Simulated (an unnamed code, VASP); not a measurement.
## Co: VASP beside the unnamed code

```
Co
1.0
     0.00000    2.53893    2.53893
     2.53893    0.00000    2.53893
     2.53893    2.53893    0.00000
Co
2
Direct
  0.12500 0.12500 0.12500
  0.87500 0.87500 0.87500
```

Alike in both runs: functional PBE; k mesh 11 × 11 × 11; occupations fermi-dirac, width 0.05 eV; collinear spin.

The unnamed code relaxed the structure, and its values are those at the end. VASP's run is a single point on that final structure, the one shown.

```csv
,VASP,unnamed code
version,VASP 6.6.1,unnamed code
potentials or method,"VASP PAW PBE potentials, release 64 (Co)","plane waves (420 eV) with PAW, scalar-relativistic"
plane-wave cutoff (eV),520,420
valence electrons in the cell,18,34
```

VASP gave:

```
pressure (GPa)                                                : -0.6
net moment per atom (μB)                                      : 1.71
size of the moment on the site where the two differ most (μB) : 1.71
```

Question: Which values does the unnamed code return?

Answer: Pressure (GPa): 0.0; net moment per atom (μB): 1.72; size of the moment on the site where the two differ most (μB): 1.74.

Site moments also hang on the region over which each program counts them. VASP's potentials hold 18 valence electrons a cell and the unnamed code's 34, so a difference there can come from the potentials and not from the codes.

How long it took:

|  | VASP | unnamed code |
| --- | --- | --- |
| wall time | not given | 63 s |
| run on | 1 core | 1 thread |
| processor | Intel Xeon 6975P-C (Granite Rapids) | Intel Xeon Platinum 8259CL (Skylake/Cascade Lake) |
| launch command | `mpirun -np 1 vasp_std > vasp.out` | `dft run input.yaml --threads 1 --pin off --max-ram 3584MiB --backend cpu --events-out ev --progress --plain --runs-dir out` |

Each run was timed once on a shared host, so it is rough. The unnamed code's time covers its whole relaxation, of 7 steps. The unnamed code was a development build.
